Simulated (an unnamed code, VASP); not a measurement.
One calculation of WSe2, two programs

File POSCAR:

```
WSe2
1.0
    3.2996683534      0.0000000000      0.0000000000
   -1.6498341767      2.8575966181      0.0000000000
    0.0000000000      0.0000000000     13.1485346418
W Se
2 4
Direct
    0.6666666667      0.3333333333      0.7500000000
    0.3333333333      0.6666666667      0.2500000000
    0.3333333333      0.6666666667      0.8766615397
    0.6666666667      0.3333333333      0.3766615397
    0.3333333333      0.6666666667      0.6233384603
    0.6666666667      0.3333333333      0.1233384603
```

The input INCAR.step1:

```
SYSTEM = WSe2
  ALGO = Normal
  EDIFF = 1E-5
  ENCUT = 520
  GGA = PE
  ISIF = 2
  ISMEAR = 0
  KPAR = 4
  LASPH = .True.
  LCHARG = .False.
  LREAL = .False.
  LWAVE = .True.
  NBANDS = 35
  NELM = 80
  PREC = Accurate
  SIGMA = 0.01
```

Contents of INCAR.step2:

```
SYSTEM = WSe2
  ALGO = Normal
  EDIFF = 1E-6
  ENCUT = 520
  GGA = PE
  HFSCREEN = 0.2079
  ISIF = 2
  ISMEAR = 0
  ISTART = 1
  KPAR = 4
  LASPH = .True.
  LCHARG = .False.
  LHFCALC = .True.
  LREAL = .False.
  LWAVE = .False.
  NBANDS = 35
  NELM = 80
  PREC = Accurate
  PRECFOCK = Fast
  SIGMA = 0.01
```

KPOINTS

```
k-points
0
Gamma
  6 6 2
  0 0 0
```

Input for the unnamed code:

```yaml
crystal:
  lattice:
    - [3.2996683534, 0.0, 0.0]
    - [-1.6498341767, 2.8575966181, 0.0]
    - [0.0, 0.0, 13.1485346418]
  atoms:
    - { symbol: W, position: [0.6666666667, 0.3333333333, 0.75] }
    - { symbol: W, position: [0.3333333333, 0.6666666667, 0.25] }
    - { symbol: Se, position: [0.3333333333, 0.6666666667, 0.8766615397] }
    - { symbol: Se, position: [0.6666666667, 0.3333333333, 0.3766615397] }
    - { symbol: Se, position: [0.3333333333, 0.6666666667, 0.6233384603] }
    - { symbol: Se, position: [0.6666666667, 0.3333333333, 0.1233384603] }
kpoints:
  mp_grid: { grid: [6, 6, 2] }
hamiltonian:
  xc: hse06
scf:
  occupations: { method: fixed }
  n_extra_bands: 5
output:
  forces: true
  stress: true
  eigenvalues: true
  write_density: true
  write_potential: true
  elf: true
  volumetric_format: npy
```

Alike in both runs: task single point; functional HSE06; k mesh 6 × 6 × 2; no spin polarisation.

|  | VASP | unnamed code |
| --- | --- | --- |
| version | VASP 6.6.1 | unnamed code |
| potentials or method | VASP PAW PBE potentials, release 64 (W_sv, Se) | plane waves, PAW |
| plane-wave cutoff (eV) | 520 | 420 |
| occupations | gaussian, width 0.01 eV | fixed |
| valence electrons in the cell | 52 | 92 |

|  | VASP | unnamed code | unnamed code less VASP |
| --- | --- | --- | --- |
| gap on the k mesh at the Fermi level (eV) | 1.53 | 1.53 | -0.002 |
| pressure (GPa) | -1.1 | -0.9 | +0.26 |
| traceless stress, the component that is largest in VASP (GPa) | 0.65 | 0.71 | +0.055 |
| rms of the force components (eV/Å) | 0.130 | 0.115 | -0.0152 |

Atom by atom the forces differ by 0.015 eV/Å (rms over components). VASP's potentials hold 52 valence electrons a cell and the unnamed code's 92, so a difference there can come from the potentials and not from the codes. The unnamed code's warnings: stress exchange threshold loose, stress scf threshold loose.

Neither program's run includes spin-orbit coupling.

How long it took:

|  | unnamed code | VASP |
| --- | --- | --- |
| wall time | 76 s | not given |
| run on | 4 threads | 4 cores (one MPI rank each) |
| processor | Arm Neoverse N1 | Intel Xeon Platinum 8259CL (Skylake/Cascade Lake) |
| launch command | `dft run input.yaml --threads 4 --pin off --max-ram 5529MiB --backend cpu --events-out ev --progress --plain --runs-dir out` | `mpirun -np 4 vasp_std > vasp.out` |

Each time is that of a single run on a host shared with other jobs, which can slow it. A run may also have computed things that aren't shown. The unnamed code was a development build.
